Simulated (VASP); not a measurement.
# SrTiO3 (Pm-3m) in VASP: single point with PBEsol

Aim: the single point of SrTiO3 with PBEsol.

All numbers are computed with VASP 6.6.1; they aren't measurements. Logs are shortened: lines on timing, memory, paths and dates and some standing lists are left out, and cuts for length are marked.

## Step 1: The cell of the first run

Symmetry: Pm-3m, No. 221, cubic system. Conventional cell: a = 3.891 Å, b = 3.891 Å, c = 3.891 Å, α = 90.00°, β = 90.00°, γ = 90.00°. Within 3.6 Å of Sr (site symmetry m-3m) lie 12 O at 2.75 Å and 8 Ti at 3.37 Å. Within 2.6 Å of Ti (site symmetry m-3m) lie 6 O at 1.95 Å. Within 2.6 Å of O (site symmetry 4/mmm) lie 2 Ti at 1.95 Å.

## Step 2: Single point, PBEsol

Contents of INCAR:

```
  ALGO = Normal
  EDIFF = 1E-6
  ENCUT = 600
  GGA = PS
  GGA_COMPAT = F
  ISIF = 2
  ISMEAR = 0
  LASPH = T
  LCHARG = F
  LREAL = F
  LWAVE = F
  NBANDS = 28
  NELM = 120
  PREC = Accurate
  SIGMA = 0.02
```

Contents of KPOINTS:

```
k-points
0
Gamma
  8 8 8
```

Contents of POSCAR:

```
SrTiO3
1.0
    3.8914188378      0.0000000000      0.0000000000
    0.0000000000      3.8914188378      0.0000000000
    0.0000000000      0.0000000000      3.8914188378
Sr Ti O
1 1 3
Direct
    0.0000000000      0.0000000000      0.0000000000
    0.5000000000      0.5000000000      0.5000000000
    0.5000000000      0.0000000000      0.5000000000
    0.5000000000      0.5000000000      0.0000000000
    0.0000000000      0.5000000000      0.5000000000
```

Potentials or basis: VASP PAW PBE potentials, release 64 (Sr_sv, Ti_sv, O).

On the command line:

```sh
> cat potpaw_PBE.64/Sr_sv/POTCAR potpaw_PBE.64/Ti_sv/POTCAR potpaw_PBE.64/O/POTCAR > POTCAR
> mpirun -np 1 vasp_std > vasp.out
```

OUTCAR:

```text
EDIFF = 1E-6
   ENCUT = 600
   GGA = PS
   ISIF = 2
   ISMEAR = 0
   LASPH = T
   LREAL = F
   NELM = 120
   PREC = Accurate

 ion  position               nearest neighbor table
   1  0.000  0.000  0.000-   3 2.75   4 2.75   5 2.75   3 2.75   5 2.75   4 2.75   5 2.75   5 2.75
                             3 2.75   4 2.75   3 2.75   4 2.75   2 3.37   2 3.37   2 3.37   2 3.37
   2  0.500  0.500  0.500-   3 1.95   4 1.95   5 1.95   4 1.95   3 1.95   5 1.95   1 3.37   1 3.37
                             1 3.37   1 3.37   1 3.37   1 3.37   1 3.37   1 3.37
   3  0.500  0.000  0.500-   2 1.95   2 1.95   1 2.75   1 2.75   1 2.75   1 2.75
   4  0.500  0.500  0.000-   2 1.95   2 1.95   1 2.75   1 2.75   1 2.75   1 2.75
   5  0.000  0.500  0.500-   2 1.95   2 1.95   1 2.75   1 2.75   1 2.75   1 2.75

  LATTYP: Found a simple cubic cell.
 ALAT       =     3.8914188378

  Lattice vectors:

 A1 = (   3.8914188378,   0.0000000000,   0.0000000000)
 A2 = (   0.0000000000,   3.8914188378,   0.0000000000)
 A3 = (   0.0000000000,   0.0000000000,   3.8914188378)

Analysis of symmetry for initial positions (statically):
=====================================================================
 Subroutine PRICEL returns:
 Original cell was already a primitive cell.

 Routine SETGRP: Setting up the symmetry group for a
 simple cubic supercell.

 Subroutine GETGRP returns: Found 48 space group operations
 (whereof 48 operations were pure point group operations)
 out of a pool of 48 trial point group operations.

The static configuration has the point symmetry O_h .

Analysis of symmetry for dynamics (positions and initial velocities):
=====================================================================
 Subroutine PRICEL returns:
 Original cell was already a primitive cell.

 Routine SETGRP: Setting up the symmetry group for a
 simple cubic supercell.

 Subroutine GETGRP returns: Found 48 space group operations
 (whereof 48 operations were pure point group operations)
 out of a pool of 48 trial point group operations.

The dynamic configuration has the point symmetry O_h .

 Subroutine INISYM returns: Found 48 space group operations
 (whereof 48 operations are pure point group operations),
 and found     1 'primitive' translations

----------------------------------------------------------------------------------------

                                     Primitive cell

  volume of cell :      58.9283

  direct lattice vectors                    reciprocal lattice vectors
     3.891418838  0.000000000  0.000000000     0.256975679  0.000000000  0.000000000
     0.000000000  3.891418838  0.000000000     0.000000000  0.256975679  0.000000000
     0.000000000  0.000000000  3.891418838     0.000000000  0.000000000  0.256975679

  length of vectors
     3.891418838  3.891418838  3.891418838     0.256975679  0.256975679  0.256975679

  position of ions in fractional coordinates (direct lattice)
     0.000000000  0.000000000  0.000000000
     0.500000000  0.500000000  0.500000000
     0.500000000  0.000000000  0.500000000
     0.500000000  0.500000000  0.000000000
     0.000000000  0.500000000  0.500000000

  ion indices of the primitive-cell ions
   primitive index   ion index
                 1           1
                 2           2
                 3           3
                 4           4
                 5           5

----------------------------------------------------------------------------------------

 KPOINTS: k-points

Automatic generation of k-mesh.
 Grid dimensions read from file:
 generate k-points for:    8    8    8

 Generating k-lattice:

  Cartesian coordinates                     Fractional coordinates (reciprocal lattice)
     0.032121960  0.000000000  0.000000000     0.125000000  0.000000000  0.000000000
     0.000000000  0.032121960  0.000000000     0.000000000  0.125000000  0.000000000
     0.000000000  0.000000000  0.032121960     0.000000000  0.000000000  0.125000000

  Length of vectors
     0.032121960  0.032121960  0.032121960

  Shift w.r.t. Gamma in fractional coordinates (k-lattice)
     0.000000000  0.000000000  0.000000000

 Subroutine IBZKPT returns following result:
 ===========================================

 Found     35 irreducible k-points:

 Following reciprocal coordinates:
            Coordinates               Weight
  0.000000  0.000000  0.000000      1.000000
  0.125000  0.000000  0.000000      6.000000
  0.250000  0.000000  0.000000      6.000000
  0.375000  0.000000  0.000000      6.000000
  0.500000  0.000000  0.000000      3.000000
  0.125000  0.125000  0.000000     12.000000
[... 16 lines left out ...]
  0.375000  0.375000  0.125000     24.000000
  0.500000  0.375000  0.125000     24.000000
 [... further k-points ...]
   k-points           NKPTS =     35   k-points in BZ     NKDIM =     35   number of bands    NBANDS=     28
   number of dos      NEDOS =    301   number of ions     NIONS =      5
   total plane-waves  NPLWV =  32768
   dimension x,y,z NGX =    32 NGY =   32 NGZ =   32
   dimension x,y,z NGXF=    64 NGYF=   64 NGZF=   64
   ions per type =               1   1   3
   NGX,Y,Z   is equivalent  to a cutoff of  13.67, 13.67, 13.67 a.u.
   NGXF,Y,Z  is equivalent  to a cutoff of  27.34, 27.34, 27.34 a.u.
 SYSTEM =  unknown system
   PREC   = accura    normal or accurate (medium, high low for compatibility)
   ISTART =      0    job   : 0-new  1-cont  2-samecut
   ICHARG =      2    charge: 1-file 2-atom 10-const
   ISPIN  =      1    spin polarized calculation?
   LNONCOLLINEAR =      F non collinear calculations
   LSORBIT =      F    spin-orbit coupling
   LASPH  =      T    aspherical Exc in radial PAW
   ENCUT  =  600.0 eV  44.10 Ry    6.64 a.u.   7.77  7.77  7.77*2*pi/ulx,y,z
   NELM   =    120;   NELMIN=  2; NELMDL= -5     # of ELM steps
   EDIFF  = 0.1E-05   stopping-criterion for ELM
   LREAL  =      F    real-space projection
   EDIFFG = 0.1E-04   stopping-criterion for IOM
   NSW    =      0    number of steps for IOM
   IBRION =     -1    ionic relax: 0-MD 1-quasi-New 2-CG
   NFREE  =      0    steps in history (QN), initial steepest desc. (CG)
   ISIF   =      2    stress and relaxation
   ISYM   =      2    0-nonsym 1-usesym 2-fastsym
   POTIM  = 0.5000    time-step for ionic-motion
   TEBEG  =    0.0;   TEEND  =   0.0 temperature during run
   PSTRESS=    0.0 pullay stress
   NELECT =      40.0000    total number of electrons
   NUPDOWN=      -1.0000    fix difference up-down
   EMIN   =  10.00;   EMAX   =-10.00  energy-range for DOS
   EFERMI =   0.00;   METHOD = LEGACY
   ISMEAR =     0;   SIGMA  =   0.02  broadening in eV -4-tet -1-fermi 0-gaus
   EFERMI_NEDOS =   21; number of points for ismear=-14 and -15
   IALGO  =     38    algorithm
   IMIX   =      4    mixing-type and parameters
     AMIX     =   0.40;   BMIX     =  1.00
     AMIX_MAG =   1.60;   BMIX_MAG =  1.00
  volume/ion in A,a.u.               =      11.79        79.53
  Fermi-wavevector in a.u.,A,eV,Ry     =   1.438755  2.718853 28.164278  2.070016
  Thomas-Fermi vector in A             =   2.557687
   LORBIT       =      0    0 simple, 1 ext, 2 COOP (PROOUT), +10 PAW based schemes
   GGA     = PS    functional components
   LHFCALC =     F    Hartree Fock is set to
   AEXX    =    0.0000 exact exchange contribution
   IVDW    =     0    specifies the selected vdW correction
   LEPSILON=     F    determine dielectric tensor
   LRPA    =     F    only Hartree local field effects (RPA)
 non-spin polarized calculation
 Gauss-broadening in eV      SIGMA  =   0.02
  energy-cutoff  :      600.00
  volume of cell :       58.93
 maximum number of plane-waves:      1996
 NGX is ok and might be reduce to    32

 number of electron      39.9999983 magnetization

 Free energy of the ion-electron system (eV)
  ---------------------------------------------------
  ext. energy  EPLUGINS =         0.00000000
  ---------------------------------------------------
  free energy    TOTEN  =       -42.02157689 eV

  energy without entropy =      -42.02157689  energy(sigma->0) =      -42.02157689

 E-fermi :   4.2880     XC(G=0): -11.5953

 val. band max:        4.1102282624   @ k =   0.5000   0.5000   0.5000
 cond. band min:       5.9305022215   @ k =   0.0000   0.0000   0.0000
 fundamental gap:      1.8202739592
 Fermi energy:         4.2879739051

 k-point     1 :       0.0000    0.0000    0.0000
  band No.  band energies     occupation
      1     -52.0467      2.00000
      2     -28.5027      2.00000
      3     -28.4162      2.00000
      4     -28.4162      2.00000
      5     -28.4162      2.00000
      6     -13.2878      2.00000
[... 20 lines left out ...]
     27       9.3996      0.00000
     28      10.2226      0.00000

 k-point     2 :       0.1250    0.0000    0.0000
  band No.  band energies     occupation
      1     -52.0464      2.00000
      2     -28.5223      2.00000
      3     -28.4157      2.00000
      4     -28.4157      2.00000
      5     -28.4041      2.00000
      6     -13.2945      2.00000
[... 20 lines left out ...]
     27       9.6863      0.00000
     28      10.6026      0.00000

 k-point     3 :       0.2500    0.0000    0.0000
  band No.  band energies     occupation
      1     -52.0458      2.00000
      2     -28.5607      2.00000
      3     -28.4146      2.00000
      4     -28.4146      2.00000
      5     -28.3835      2.00000
      6     -13.3629      2.00000
[... 20 lines left out ...]
     27      10.3759      0.00000
     28      11.6328      0.00000

 k-point     4 :       0.3750    0.0000    0.0000
  band No.  band energies     occupation
      1     -52.0452      2.00000
      2     -28.5940      2.00000
      3     -28.4134      2.00000
      4     -28.4134      2.00000
      5     -28.3677      2.00000
      6     -13.4733      2.00000
[... 20 lines left out ...]
     27      11.1426      0.00000
     28      12.1703      0.00000

 k-point     5 :       0.5000    0.0000    0.0000
  band No.  band energies     occupation
      1     -52.0450      2.00000
      2     -28.6070      2.00000
      3     -28.4130      2.00000
      4     -28.4130      2.00000
      5     -28.3619      2.00000
      6     -13.5242      2.00000
[... 20 lines left out ...]
     27      11.4923      0.00000
     28      12.1115      0.00000

 k-point     6 :       0.1250    0.1250    0.0000
  band No.  band energies     occupation
      1     -52.0462      2.00000
      2     -28.5315      2.00000
      3     -28.4271      2.00000
      4     -28.4152      2.00000
      5     -28.3906      2.00000
      6     -13.2827      2.00000
[... 463 lines left out ...]
      5     -28.3878      2.00000
      6     -13.0966      2.00000
[... 20 lines left out ...]
     27      12.0101      0.00000
     28      12.3771      0.00000

 k-point    22 :       0.5000    0.2500    0.1250
  band No.  band energies     occupation
      1     -52.0439      2.00000
      2     -28.5585      2.00000
      3     -28.4515      2.00000
      4     -28.4228      2.00000
      5     -28.3960      2.00000
      6     -13.0994      2.00000
[... 20 lines left out ...]
     27      12.2314      0.00000
     28      12.5403      0.00000

 k-point    23 :       0.3750    0.3750    0.1250
  band No.  band energies     occupation
      1     -52.0436      2.00000
      2     -28.5270      2.00000
      3     -28.4792      2.00000
      4     -28.4241      2.00000
      5     -28.4094      2.00000
      6     -12.8666      2.00000
[... 20 lines left out ...]
     27      12.3090      0.00000
     28      12.7637      0.00000

 k-point    24 :       0.5000    0.3750    0.1250
  band No.  band energies     occupation
      1     -52.0433      2.00000
      2     -28.5198      2.00000
      3     -28.4788      2.00000
      4     -28.4266      2.00000
      5     -28.4217      2.00000
      6     -12.7750      2.00000
[... 20 lines left out ...]
     27      12.3615      0.00000
     28      12.8722      0.00000

 [... further k-points ...]
[... 5 lines left out ...]
  --------------------------------------------------------------------------------------
  -------------------------------------------------------------------------------------
  Total        0.1692602      0.1692602      0.1692602     -0.0000000     -0.0000000      0.0000000
  in kB        4.6019449      4.6019449      4.6019449     -0.0000000     -0.0000000      0.0000000
  external PRESSURE =       4.6019449 kB  Pullay stress =       0.0000000 kB

 VOLUME and BASIS-vectors are now :
 -----------------------------------------------------------------------------
  energy-cutoff  :      600.00
  volume of cell :       58.93
      direct lattice vectors                 reciprocal lattice vectors
     3.891418838  0.000000000  0.000000000     0.256975679  0.000000000  0.000000000
     0.000000000  3.891418838  0.000000000     0.000000000  0.256975679  0.000000000
     0.000000000  0.000000000  3.891418838     0.000000000  0.000000000  0.256975679

 POSITION                                       TOTAL-FORCE (eV/Angst)
 -----------------------------------------------------------------------------------
      0.00000      0.00000      0.00000         0.000000      0.000000      0.000000
      1.94571      1.94571      1.94571         0.000000      0.000000      0.000000
      1.94571      0.00000      1.94571         0.000000      0.000000      0.000000
      1.94571      1.94571      0.00000         0.000000      0.000000      0.000000
      0.00000      1.94571      1.94571         0.000000      0.000000      0.000000
 -----------------------------------------------------------------------------------
    total drift:                                0.000000     -0.000000     -0.000000

  FREE ENERGIE OF THE ION-ELECTRON SYSTEM (eV)
  ---------------------------------------------------
  free  energy   TOTEN  =       -42.0215768870 eV

  energy  without entropy=      -42.0215768870  energy(sigma->0) =      -42.02157689
```

Wall time 59 s (1 thread of Intel Xeon (Emerald Rapids), shared host); peak memory 0.22 GiB.

What came out:

* Free energy: -42.0216 eV
* Pressure: 0.5 GPa
* Band gap on the k mesh: 1.82 eV (least direct gap 2.17 eV)

Caveat: the PAW data sets were made with another functional, which shifts forces and pressure a little.
